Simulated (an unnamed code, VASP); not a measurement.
## Two plane-wave programs on YAl7N8

```
Y Al N
1.0
     3.18841   -0.02224    5.09049
     3.18841    0.02224   -5.09049
    -3.18841    5.55800   -0.02423
Y Al N
1 7 8
Direct
  0.16084 0.17951 0.34035
  0.16163 0.18152 0.83550
  0.65354 0.67493 0.32847
  0.65398 0.67387 0.83550
  0.07554 0.58968 0.16149
  0.57182 0.08595 0.16149
  0.07150 0.59980 0.67130
  0.58053 0.08759 0.66812
  0.38365 0.95123 0.33489
  0.86792 0.46378 0.33169
  0.36646 0.97175 0.83158
  0.85983 0.46512 0.83158
  0.28790 0.39458 0.15369
  0.28607 0.40687 0.69294
  0.75910 0.86579 0.15369
  0.78770 0.88003 0.66774
```

Change from the starting cell: polar distortion scaled by 0.70.

Alike in both runs: task single point; functional r2SCAN; k mesh 6 × 6 × 6; no spin polarisation.

|  | VASP | unnamed code |
| --- | --- | --- |
| version | VASP 6.6.1 | unnamed code |
| potentials or method | VASP PAW PBE potentials, release 64 (Y_sv, Al, N) | scalar-relativistic, plane waves, PAW |
| plane-wave cutoff (eV) | 520 | 500 |
| occupations | gaussian, width 0.01 eV | fixed |
| valence electrons in the cell | 72 | 72 |

```tsv
	VASP	unnamed code	unnamed code less VASP
gap on the k mesh at the Fermi level (eV)	3.66	3.63	-0.032
least direct gap on the mesh (eV)	3.70	3.67	-0.034
pressure (GPa)	2.2	2.5	+0.25
traceless stress, the component that is largest in VASP (GPa)	-11.25	-11.13	+0.127
rms of the force components (eV/Å)	0.948	0.938	-0.0102
```

VASP's potentials were made for PBE, not for r2SCAN. Atom by atom the forces differ by 0.011 eV/Å (rms over components).

Time and hardware:

- unnamed code: 32 s of wall time on 8 threads of an AMD EPYC 7R43 (Zen 3), started by `dft run input.yaml --threads 8 --pin off --max-ram 24576MiB --backend cpu --events-out ev --progress --plain --runs-dir out`.

Each run was timed once on a shared host, so it is rough. A run may also have computed things that aren't shown. The unnamed code was a development build. These times show the scale of the cost.
